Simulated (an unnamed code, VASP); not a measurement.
**Two plane-wave programs on BeS3**

```
CELL_PARAMETERS angstrom
0.00000 3.04260 3.04260
3.04260 0.00000 3.04260
3.04260 3.04260 0.00000
ATOMIC_POSITIONS crystal
Be 0.00000 0.00000 0.00000
S 0.50000 0.50000 0.50000
S 0.25000 0.25000 0.25000
S 0.75000 0.75000 0.75000
```

Alike in both runs: functional PBE; k mesh 6 × 6 × 6; occupations gaussian, width 0.1 eV; no spin polarisation.

The unnamed code relaxed the structure, and its values are those at the end. VASP's run is a single point on that final structure, the one shown.

|  | VASP | unnamed code |
| --- | --- | --- |
| version | VASP 6.6.1 | unnamed code |
| potentials or method | VASP PAW PBE potentials, release 64 (Be, S), cutoff 600 eV | scalar-relativistic, plane waves, PAW |
| valence electrons in the cell | 20 | 20 |

```tsv
	VASP	unnamed code	unnamed code less VASP
gap on the k mesh at the Fermi level (eV)	none	none	-
pressure (GPa)	-0.2	-0.1	+0.10
```

A gap of «none» marks a metal or a gap that the smearing closes. The functional is the same, so the differences come from potentials, cutoffs and numerics.

How long it took:

|  | unnamed code | VASP |
| --- | --- | --- |
| wall time | 2.6 s | not given |
| run on | 1 thread | 1 core |
| processor | Intel Xeon Platinum 8488C (Sapphire Rapids) | Intel Xeon 8259CL |
| launch command | `dft run input.yaml --threads 1 --pin off --max-ram 2560MiB --backend cpu --events-out ev --progress --plain --runs-dir out` | `mpirun -np 1 vasp_std > vasp.out` |

Each time is that of a single run on a shared host, so it is rough. The unnamed code's time covers its whole relaxation, of 3 steps. The unnamed code was a development build.
